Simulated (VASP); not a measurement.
# MoS2 (v_r1.a) in VASP: single point with PBEsol+D3(BJ)

Aim: the single point of MoS2 (v_r1.a) with PBEsol+D3(BJ).

Everything below comes from runs of VASP 6.6.1. Logs are shortened: lines on timing, memory, paths and dates and some standing lists are left out, and cuts for length are marked.

**1. The cell of the first run**

The cell holds a slab with vacuum, 12 atoms: a = 6.164 Å, b = 6.164 Å, c = 22.720 Å, α = 90.00°, β = 90.00°, γ = 120.00°.

**2. Single point, PBEsol+D3(BJ)**

Input file INCAR:

```
SYSTEM = MoS2
PREC = Accurate
ENCUT = 520
EDIFF = 1E-6
ISMEAR = 0
SIGMA = 0.04
LREAL = .False.
LASPH = .True.
NELM = 100
ALGO = Normal
ISIF = 2
LWAVE = .False.
LCHARG = .False.
LDIPOL = .True.
IDIPOL = 3
DIPOL = 0.5 0.5 0.401
GGA = PS
IVDW = 12
NBANDS = 64
```

Input file KPOINTS:

```
regular mesh
0
Gamma
  6 6 1
  0 0 0
```

Input file POSCAR:

```
MoS2
1.0
    6.1640629031      0.0000000000      0.0000000000
   -3.0820314516      5.3382350646      0.0000000000
    0.0000000000      0.0000000000     22.7200000000
S Mo
8 4
Direct
    0.3333333333      0.1666666667      0.3312285286
    0.3358746606      0.6681211670      0.3312308772
    0.8344737779      0.1691938675      0.3312324101
    0.8345236697      0.6679615656      0.3312448908
    0.3317710471      0.1650585695      0.4697680755
    0.3375141596      0.6682255279      0.4698111919
    0.8344717409      0.1707660259      0.4698117739
    0.8345087592      0.6679581581      0.4704617046
    0.1679155464      0.3346991802      0.4005651054
    0.1674962649      0.8329670639      0.4006306740
    0.6665884237      0.3349999502      0.4006348931
    0.6695723362      0.8359777075      0.4006355274
```

Potentials or basis: VASP PAW PBE potentials, release 64 (S, Mo_sv).

Command:

```
> cat potpaw_PBE.64/S/POTCAR potpaw_PBE.64/Mo_sv/POTCAR > POTCAR
> mpirun -np 1 vasp_std > vasp.out
```

OUTCAR:

```text
SYSTEM = MoS2
   PREC = Accurate
   ENCUT = 520
   EDIFF = 1E-6
   ISMEAR = 0
   LREAL = .False.
   LASPH = .True.
   NELM = 100
   ISIF = 2
   GGA = PS
   IVDW = 12
 IVDW          = 12

 ion  position               nearest neighbor table
   1  0.333  0.167  0.331-   9 2.38  11 2.38  10 2.38
   2  0.336  0.668  0.331-   9 2.38  10 2.38  12 2.38
   3  0.834  0.169  0.331-   9 2.38  12 2.38  11 2.38
   4  0.835  0.668  0.331-  10 2.38  11 2.38  12 2.38
   5  0.332  0.165  0.470-  10 2.37   9 2.38  11 2.38
   6  0.338  0.668  0.470-  12 2.37   9 2.38  10 2.38
   7  0.834  0.171  0.470-  11 2.37   9 2.38  12 2.38
   8  0.835  0.668  0.470-  12 2.38  11 2.38  10 2.38
   9  0.168  0.335  0.401-   5 2.38   7 2.38   6 2.38   2 2.38   3 2.38   1 2.38  10 3.07  11 3.07
                            12 3.07  12 3.09  11 3.09  10 3.09
  10  0.167  0.833  0.401-   5 2.37   4 2.38   2 2.38   1 2.38   6 2.38   8 2.38   9 3.07  12 3.08
                            11 3.08  11 3.09  12 3.09   9 3.09
  11  0.667  0.335  0.401-   7 2.37   4 2.38   1 2.38   3 2.38   5 2.38   8 2.38   9 3.07  10 3.08
                            12 3.08  12 3.09  10 3.09   9 3.09
  12  0.670  0.836  0.401-   6 2.37   4 2.38   3 2.38   2 2.38   7 2.38   8 2.38   9 3.07  10 3.08
                            11 3.08  11 3.09  10 3.09   9 3.09

  LATTYP: Found a hexagonal cell.
 ALAT       =     6.1640629031
 C/A-ratio  =     3.6858806208

  Lattice vectors:

 A1 = (   6.1640629031,   0.0000000000,   0.0000000000)
 A2 = (  -3.0820314516,   5.3382350646,   0.0000000000)
 A3 = (   0.0000000000,   0.0000000000,  22.7200000000)

Analysis of symmetry for initial positions (statically):
=====================================================================
 Subroutine PRICEL returns:
 Original cell was already a primitive cell.

 Routine SETGRP: Setting up the symmetry group for a
 hexagonal supercell.

 Subroutine GETGRP returns: Found  1 space group operations
 (whereof  1 operations were pure point group operations)
 out of a pool of 24 trial point group operations.

The static configuration has the point symmetry C_1 .

Analysis of symmetry for dynamics (positions and initial velocities):
=====================================================================
 Subroutine PRICEL returns:
 Original cell was already a primitive cell.

 Routine SETGRP: Setting up the symmetry group for a
 hexagonal supercell.

 Subroutine GETGRP returns: Found  1 space group operations
 (whereof  1 operations were pure point group operations)
 out of a pool of 24 trial point group operations.

The dynamic configuration has the point symmetry C_1 .

 Subroutine INISYM returns: Found  1 space group operations
 (whereof  1 operations are pure point group operations),
 and found     1 'primitive' translations

----------------------------------------------------------------------------------------

                                     Primitive cell

  volume of cell :     747.6065

  direct lattice vectors                    reciprocal lattice vectors
     6.164062903  0.000000000  0.000000000     0.162230661  0.093663916  0.000000000
    -3.082031452  5.338235065  0.000000000     0.000000000  0.187327832  0.000000000
     0.000000000  0.000000000 22.720000000     0.000000000  0.000000000  0.044014085

  length of vectors
     6.164062903  6.164062903 22.720000000     0.187327832  0.187327832  0.044014085

  position of ions in fractional coordinates (direct lattice)
     0.333333333  0.166666667  0.331228529
     0.335874661  0.668121167  0.331230877
     0.834473778  0.169193867  0.331232410
     0.834523670  0.667961566  0.331244891
     0.331771047  0.165058569  0.469768075
     0.337514160  0.668225528  0.469811192
     0.834471741  0.170766026  0.469811774
     0.834508759  0.667958158  0.470461705
     0.167915546  0.334699180  0.400565105
     0.167496265  0.832967064  0.400630674
     0.666588424  0.334999950  0.400634893
     0.669572336  0.835977707  0.400635527

  ion indices of the primitive-cell ions
   primitive index   ion index
                 1           1
                 2           2
                 3           3
                 4           4
                 5           5
                 6           6
                 7           7
                 8           8
                 9           9
                10          10
                11          11
                12          12

----------------------------------------------------------------------------------------

 KPOINTS: regular mesh

Automatic generation of k-mesh.
 Grid dimensions read from file:
 generate k-points for:    6    6    1

 Generating k-lattice:

  Cartesian coordinates                     Fractional coordinates (reciprocal lattice)
     0.027038444  0.015610653  0.000000000     0.166666667 -0.000000000  0.000000000
     0.000000000  0.031221305  0.000000000     0.000000000  0.166666667  0.000000000
     0.000000000  0.000000000  0.044014085     0.000000000  0.000000000  1.000000000

  Length of vectors
     0.031221305  0.031221305  0.044014085

  Shift w.r.t. Gamma in fractional coordinates (k-lattice)
     0.000000000  0.000000000  0.000000000

 Subroutine IBZKPT returns following result:
 ===========================================

 Found     20 irreducible k-points:

 Following reciprocal coordinates:
            Coordinates               Weight
  0.000000  0.000000  0.000000      1.000000
  0.166667 -0.000000  0.000000      2.000000
  0.000000  0.166667  0.000000      2.000000
 -0.166667  0.166667  0.000000      2.000000
  0.333333 -0.000000  0.000000      2.000000
  0.000000  0.333333  0.000000      2.000000
[... 12 lines left out ...]
  0.500000 -0.166667  0.000000      2.000000
  0.333333  0.333333  0.000000      2.000000
   k-points           NKPTS =     20   k-points in BZ     NKDIM =     20   number of bands    NBANDS=     64
   number of dos      NEDOS =    301   number of ions     NIONS =     12
   total plane-waves  NPLWV = 414720
   dimension x,y,z NGX =    48 NGY =   48 NGZ =  180
   dimension x,y,z NGXF=    96 NGYF=   96 NGZF=  360
   ions per type =               8   4
   NGX,Y,Z   is equivalent  to a cutoff of  12.95, 12.95, 13.17 a.u.
   NGXF,Y,Z  is equivalent  to a cutoff of  25.89, 25.89, 26.34 a.u.
 SYSTEM =  MoS2
   PREC   = accura    normal or accurate (medium, high low for compatibility)
   ISTART =      0    job   : 0-new  1-cont  2-samecut
   ICHARG =      2    charge: 1-file 2-atom 10-const
   ISPIN  =      1    spin polarized calculation?
   LNONCOLLINEAR =      F non collinear calculations
   LSORBIT =      F    spin-orbit coupling
   LASPH  =      T    aspherical Exc in radial PAW
   ENCUT  =  520.0 eV  38.22 Ry    6.18 a.u.  11.46 11.46 42.24*2*pi/ulx,y,z
   NELM   =    100;   NELMIN=  2; NELMDL= -5     # of ELM steps
   EDIFF  = 0.1E-05   stopping-criterion for ELM
   LREAL  =      F    real-space projection
   EDIFFG = 0.1E-04   stopping-criterion for IOM
   NSW    =      0    number of steps for IOM
   IBRION =     -1    ionic relax: 0-MD 1-quasi-New 2-CG
   NFREE  =      0    steps in history (QN), initial steepest desc. (CG)
   ISIF   =      2    stress and relaxation
   ISYM   =      2    0-nonsym 1-usesym 2-fastsym
   POTIM  = 0.5000    time-step for ionic-motion
   TEBEG  =    0.0;   TEEND  =   0.0 temperature during run
   PSTRESS=    0.0 pullay stress
   NELECT =     104.0000    total number of electrons
   NUPDOWN=      -1.0000    fix difference up-down
   EMIN   =  10.00;   EMAX   =-10.00  energy-range for DOS
   EFERMI =   0.00;   METHOD = LEGACY
   ISMEAR =     0;   SIGMA  =   0.04  broadening in eV -4-tet -1-fermi 0-gaus
   EFERMI_NEDOS =   21; number of points for ismear=-14 and -15
   IALGO  =     38    algorithm
   IMIX   =      4    mixing-type and parameters
     AMIX     =   0.40;   BMIX     =  1.00
     AMIX_MAG =   1.60;   BMIX_MAG =  1.00
  volume/ion in A,a.u.               =      62.30       420.42
  Fermi-wavevector in a.u.,A,eV,Ry     =   0.848259  1.602976  9.789971  0.719543
  Thomas-Fermi vector in A             =   1.963894
   LORBIT       =      0    0 simple, 1 ext, 2 COOP (PROOUT), +10 PAW based schemes
   GGA     = PS    functional components
   LHFCALC =     F    Hartree Fock is set to
   AEXX    =    0.0000 exact exchange contribution
   IVDW    =    12    specifies the selected vdW correction
   LEPSILON=     F    determine dielectric tensor
   LRPA    =     F    only Hartree local field effects (RPA)
 non-spin polarized calculation
 Gauss-broadening in eV      SIGMA  =   0.04
  energy-cutoff  :      520.00
  volume of cell :      747.61
 maximum number of plane-waves:     20176
 NGX is ok and might be reduce to    48
   NGX = 23   NGY = 23   NGZ = 85

 dipolmoment           0.000000      0.000000     -0.000001 electrons x Angstroem

 number of electron     103.9999999 magnetization

 dipolmoment           0.000000      0.000000      0.000148 electrons x Angstroem

 Free energy of the ion-electron system (eV)
  ---------------------------------------------------
  ext. energy  EPLUGINS =         0.00000000
  ---------------------------------------------------
  free energy    TOTEN  =       -93.55763375 eV

  energy without entropy =      -93.55763375  energy(sigma->0) =      -93.55763375

 E-fermi :  -2.0484     XC(G=0):  -3.4918

 val. band max:       -2.2451635462   @ k =   0.3333   0.3333   0.0000
 cond. band min:      -0.3886372699   @ k =   0.3333   0.3333   0.0000
 fundamental gap:      1.8565262762
 Fermi energy:        -2.0484139257

 k-point     1 :       0.0000    0.0000    0.0000
  band No.  band energies     occupation
      1     -62.9077      2.00000
      2     -62.8503      2.00000
      3     -62.8502      2.00000
      4     -62.8484      2.00000
      5     -37.3365      2.00000
      6     -37.3365      2.00000
[... 56 lines left out ...]
     63       1.7380      0.00000
     64       1.7475      0.00000

 k-point     2 :       0.1667   -0.0000    0.0000
  band No.  band energies     occupation
      1     -62.9039      2.00000
      2     -62.8537      2.00000
      3     -62.8504      2.00000
      4     -62.8488      2.00000
      5     -37.3181      2.00000
      6     -37.3167      2.00000
[... 56 lines left out ...]
     63       1.6611      0.00000
     64       1.7689      0.00000

 k-point     3 :       0.0000    0.1667    0.0000
  band No.  band energies     occupation
      1     -62.9039      2.00000
      2     -62.8537      2.00000
      3     -62.8503      2.00000
      4     -62.8488      2.00000
      5     -37.3181      2.00000
      6     -37.3167      2.00000
[... 1128 lines left out ...]
     63       0.9215      0.00000
     64       1.3511      0.00000

 k-point    20 :       0.3333    0.3333    0.0000
  band No.  band energies     occupation
      1     -62.8724      2.00000
      2     -62.8718      2.00000
      3     -62.8704      2.00000
      4     -62.8423      2.00000
      5     -37.2070      2.00000
      6     -37.1511      2.00000
[... 56 lines left out ...]
     63       0.6791      0.00000
     64       1.5736      0.00000

------------------------ aborting loop because EDIFF is reached ----------------------------------------

 vacuum level on the upper side and lower side of the slab       (xc-potential included)        -0.010        -0.010

 Edisp (eV)   -3.06624

 E8    (eV) :    -2.0100

  FORCE on cell =-STRESS in cart. coord.  units (eV):
  Direction    XX          YY          ZZ          XY          YZ          ZX
  --------------------------------------------------------------------------------------
  -------------------------------------------------------------------------------------
  Total       4.31667     4.31683     0.04795    -0.00033    -0.00522    -0.00272
  in kB       9.25096     9.25130     0.10276    -0.00070    -0.01119    -0.00583
  external pressure =        6.20 kB  Pullay stress =        0.00 kB

 VOLUME and BASIS-vectors are now :
 -----------------------------------------------------------------------------
  energy-cutoff  :      520.00
  volume of cell :      747.61
      direct lattice vectors                 reciprocal lattice vectors
     6.164062903  0.000000000  0.000000000     0.162230661  0.093663916  0.000000000
    -3.082031452  5.338235065  0.000000000     0.000000000  0.187327832  0.000000000
     0.000000000  0.000000000 22.720000000     0.000000000  0.000000000  0.044014085

 POSITION                                       TOTAL-FORCE (eV/Angst)
 -----------------------------------------------------------------------------------
      1.54102      0.88971      7.52551         0.005172      0.003140     -0.003189
      0.01118      3.56659      7.52557        -0.003344      0.002950     -0.003929
      4.62229      0.90320      7.52560        -0.000717     -0.004457     -0.003781
      3.08538      3.56574      7.52588        -0.000008      0.000336     -0.010632
      1.53634      0.88112     10.67313         0.044797      0.113202      0.075779
      0.02097      3.56714     10.67411        -0.119981     -0.021562      0.062383
      4.61743      0.91159     10.67412         0.072423     -0.093786      0.062456
      3.08530      3.56572     10.68889         0.002070      0.000703     -0.121376
      0.00349      1.78670      9.10084        -0.001208      0.000003     -0.027904
     -1.53477      4.44657      9.10233        -0.013008      0.037000     -0.009890
      3.07641      1.78831      9.10242         0.040278     -0.007046     -0.011275
      1.55078      4.46265      9.10244        -0.026475     -0.030483     -0.008642
 -----------------------------------------------------------------------------------
    total drift:                                0.000004      0.000028      0.000997

  FREE ENERGIE OF THE ION-ELECTRON SYSTEM (eV)
  ---------------------------------------------------
  free  energy   TOTEN  =       -96.6238691238 eV

  energy  without entropy=      -96.6238691238  energy(sigma->0) =      -96.62386912

 vacuum level on the upper side and lower side of the slab         3.553         3.554
```

Wall time 45 min (1 thread of Intel Xeon 6975P-C (Granite Rapids), shared host); peak memory 1.2 GiB.

What came out:

| Property | Result |
| --- | --- |
| Free energy | -96.6239 eV |
| Largest force | 0.143 eV/Å |
| Band gap on the k mesh | 1.86 eV |
| Dispersion energy per atom | -0.256 eV |

Forces in eV/Å, atoms in the order of the input:
```
S    0.005  0.003 -0.003
S   -0.003  0.003 -0.004
S   -0.001 -0.004 -0.004
S    0.000  0.000 -0.011
S    0.045  0.113  0.076
S   -0.120 -0.022  0.062
S    0.072 -0.094  0.062
S    0.002  0.001 -0.121
Mo  -0.001  0.000 -0.028
Mo  -0.013  0.037 -0.010
Mo   0.040 -0.007 -0.011
Mo  -0.026 -0.030 -0.009
```

Caveat: the PAW data sets were made with another functional, which shifts forces and pressure a little.
